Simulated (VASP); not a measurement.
Input of a VASP 6.6.1 run:

File INCAR:

```
SYSTEM = Os
PREC = Accurate
ENCUT = 600
EDIFF = 1E-6
ISMEAR = 0
SIGMA = 0.1
LREAL = .FALSE.
LASPH = .TRUE.
NELM = 60
ALGO = Fast
ISIF = 3
LWAVE = .FALSE.
LCHARG = .FALSE.
GGA = PE
IBRION = 2
NSW = 80
EDIFFG = -0.05
```

The input KPOINTS:

```
regular mesh
0
G
  8 8 8
  0 0 0
```

POSCAR

```
Os
1.0
    0.0000000000      1.9632567259      1.9632567259
    1.9632567259      0.0000000000      1.9632567259
    1.9632567259      1.9632567259      0.0000000000
Os
1
Direct
    0.0000000000      0.0000000000      0.0000000000
```

Potentials or basis: VASP PAW PBE potentials, release 64 (Os).

Command:

```console
$ cat potpaw_PBE.64/Os/POTCAR > POTCAR
$ mpirun -np 1 vasp_std > vasp.out
```

Question: Estimate the band gap on the k mesh.

Answer: Zero (bands 4 and 5 overlap by 3.21 eV).

Question: What does it give for the space group after relaxing (to 0.1 Å)?

Answer: Fm-3m (No. 225).

Question: What does it give for the relaxed volume?

Answer: 14.33 Å³/atom.

Final structure:
```
CELL_PARAMETERS angstrom
0.00000 1.92796 1.92796
1.92796 0.00000 1.92796
1.92796 1.92796 0.00000
ATOMIC_POSITIONS crystal
Os 0.00000 0.00000 0.00000
```

Caveat: spin-orbit coupling is left out, which moves the levels of the heavy elements.

Time and hardware: the PBE cell relaxation behind this took 18 s on one MPI rank of Intel Xeon Platinum 8259CL (Skylake/Cascade Lake). The host was shared with other jobs.
